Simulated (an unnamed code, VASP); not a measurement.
## One calculation of Cd3HgO4, two programs

```
Cd Hg O
1.0
     3.38917    0.00000    0.00000
     0.00000    3.38917    0.00000
     0.00000    0.00000    9.68961
Cd Hg O
3 1 4
Direct
  0.00000 0.00000 0.74639
  0.00000 0.00000 0.25361
  0.50000 0.50000 0.50000
  0.50000 0.50000 0.00000
  0.00000 0.00000 0.00000
  0.50000 0.50000 0.25634
  0.00000 0.00000 0.50000
  0.50000 0.50000 0.74366
```

Alike in both runs: functional PBE; k mesh 12 × 12 × 4; occupations gaussian, width 0.1 eV; no spin polarisation.

The unnamed code relaxed the structure, and its values are those at the end. VASP's run is a single point on that final structure, the one shown.

|  | VASP | unnamed code |
| --- | --- | --- |
| version | VASP 6.6.1 | unnamed code |
| potentials or method | VASP PAW PBE potentials, release 64 (Cd, Hg, O) | scalar-relativistic, plane waves, PAW |
| plane-wave cutoff (eV) | 600 | 420 |
| valence electrons in the cell | 72 | 104 |

The unnamed code gave:

* gap on the k mesh at the Fermi level (eV): none
* pressure (GPa): 0.0
* rms of the force components (eV/Å): 0.001

Problem. What did VASP give for the same quantities?

Solution. gap on the k mesh at the Fermi level (eV): none; pressure (GPa): 0.9; rms of the force components (eV/Å): 0.005.

A gap of «none» marks a metal or a gap that the smearing closes. The functional is the same, so the differences come from potentials, cutoffs and numerics. VASP's potentials hold 72 valence electrons a cell and the unnamed code's 104, so a difference there can come from the potentials and not from the codes.

Spin-orbit coupling is off throughout.

How long it took:

|  | unnamed code | VASP |
| --- | --- | --- |
| wall time | 16 s | not given |
| run on | 4 threads | 1 core |
| processor | Intel Xeon Platinum 8259CL (Skylake/Cascade Lake) | virtual AMD Turin |
| launch command | `dft run input.yaml --threads 4 --pin off --max-ram 8192MiB --backend cpu --events-out ev --progress --plain --runs-dir out` | `mpirun -np 1 vasp_std > vasp.out` |

Each run was timed once on a host shared with other jobs, which can slow it. The unnamed code's time covers its whole relaxation, of 2 steps. The unnamed code was a development build. These times show the scale of the cost.
